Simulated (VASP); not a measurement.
Wanted: the native input for a VASP 6.6.1 run.

* Task: single point
* Functional: PBE
* Dispersion: D3(BJ)
* Potentials or basis: VASP PAW PBE potentials, release 64 (Sn_d, O)
* Cutoff: 520 eV
* k mesh: 6 × 6 × 1
* Occupations: gaussian, width 0.02 eV
* Spin: no spin polarisation
* Dipole correction: yes
* Further INCAR settings: ALGO = Normal; EDIFF = 1e-06; NBANDS = 28

The structure of SnO lies in POSCAR:

```
SnO
1.0
    3.8201526160      0.0002954389      0.0000000000
   -0.0003145156      3.8201526145      0.0000000000
    0.0000000000      0.0000000000     30.6342787095
Sn O
2 2
Direct
    0.9999453016      0.9999453016      0.4614314762
    0.4999453016      0.4999453016      0.5385685238
    0.9999461184      0.4999461184      0.5000000000
    0.4999461184      0.9999461184      0.5000000000
```

This cell differs from its parent crystal: a layer taken out of the bulk.

These files were run (other wordings do the same):

INCAR

```
ALGO = Normal
DIPOL = 0.5 0.5 0.500
EDIFF = 1E-6
ENCUT = 520
GGA = PE
IDIPOL = 3
ISIF = 2
ISMEAR = 0
IVDW = 12
LASPH = T
LCHARG = T
LDIPOL = T
LELF = T
LREAL = F
LVACPOTAV = T
LVHAR = T
LWAVE = F
NBANDS = 28
NELM = 100
PREC = Accurate
SIGMA = 0.02
```

KPOINTS

```
k-points
0
Gamma
  6 6 1
```

Potentials or basis: VASP PAW PBE potentials, release 64 (Sn_d, O).

Run with:

```sh
$ cat potpaw_PBE.64/Sn_d/POTCAR potpaw_PBE.64/O/POTCAR > POTCAR
$ mpirun -np 1 vasp_std > vasp.out
```

It gave:

```json
{
 "Largest force": "0.098 eV/Å",
 "Band gap on the k mesh": "3.09 eV (least direct gap 3.14 eV)",
 "Dispersion energy per atom": "-0.137 eV"
}
```

Caveat: the cell differs from its parent crystal (a layer taken out of the bulk); spin-orbit coupling is left out, which moves the levels of the heavy elements.

Wall time 110 s on 1 thread of AMD EPYC 9R45 96-Core Processor (Zen 5), with other jobs on the host, peak memory 0.43 GiB.
